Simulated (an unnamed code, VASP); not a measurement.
# LiF: VASP beside the unnamed code

The input INCAR:

```
  PREC = Accurate
  ENCUT = 750
  EDIFF = 1E-6
  ISMEAR = 0
  SIGMA = 0.01
  LREAL = F
  LASPH = T
  NELM = 120
  ALGO = Normal
  ISIF = 2
  LWAVE = F
  LCHARG = F
  GGA = PS
  NBANDS = 12
  GGA_COMPAT = F
```

KPOINTS

```
regular mesh
0
Gamma
  10 10 10
```

The input POSCAR:

```
LiF
1.0
    2.0039612925      2.0039612925      0.0000000000
   -2.0039612925      2.0039612925      0.0000000000
    0.0000000000      2.0039612925      2.0039612925
Li F
1 1
Direct
    0.0000000000      0.0000000000      0.0000000000
    0.5000000000      0.5000000000      0.0000000000
```

Input for the unnamed code:

```yaml
crystal:
  lattice:
    - [2.00396129248, 2.00396129248, 0.0]
    - [-2.00396129248, 2.00396129248, 0.0]
    - [0.0, 2.00396129248, 2.00396129248]
  atoms:
    - { symbol: Li, position: [0.0, 0.0, 0.0] }
    - { symbol: F, position: [0.5, 0.5, 0.0] }
kpoints:
  mp_grid: { grid: [10, 10, 10] }
scf:
  occupations: { method: fixed }
hamiltonian:
  xc: pbesol
  pseudopotentials: { kind: all_electron, lapw: { basis_error: 0.001 } }
output:
  forces: true
  stress: true
  eigenvalues: true
  eigenstates:
    nscf_kmesh: { grid: [16, 16, 16] }
    de_dk: true
    e_range: [-9, 19.0481548881]
checkpoint:
  write: ck
  write_wavefunctions: false
```

Alike in both runs: task single point; functional PBEsol; k mesh 10 × 10 × 10; no spin polarisation.

```csv
,VASP,unnamed code
version,VASP 6.6.1,unnamed code
potentials or method,"VASP PAW PBE potentials, release 64 (Li_sv, F), cutoff 750 eV","all-electron LAPW, scalar-relativistic"
occupations,"gaussian, width 0.01 eV",fixed
```

VASP gave:

* gap on the k mesh at the Fermi level (eV): 9.04
* pressure (GPa): -0.4

Q: What did the unnamed code give for the same quantities?

A: gap on the k mesh at the Fermi level (eV): 9.03; pressure (GPa): -0.2.

VASP's potentials were made for PBE, not for PBEsol. The unnamed code ran all-electron here, and VASP with PAW potentials.

Cost of the runs:

- unnamed code: 8.8 s of wall time on 1 thread of an Intel Xeon Platinum 8488C (Sapphire Rapids), started by `dft run input.yaml --threads 1 --pin off --max-ram 3072MiB --backend cpu --events-out ev --progress --plain --runs-dir out`.

Each run was timed once on a host shared with other jobs, which can slow it. A run may also have computed things that aren't shown. The unnamed code was a development build.
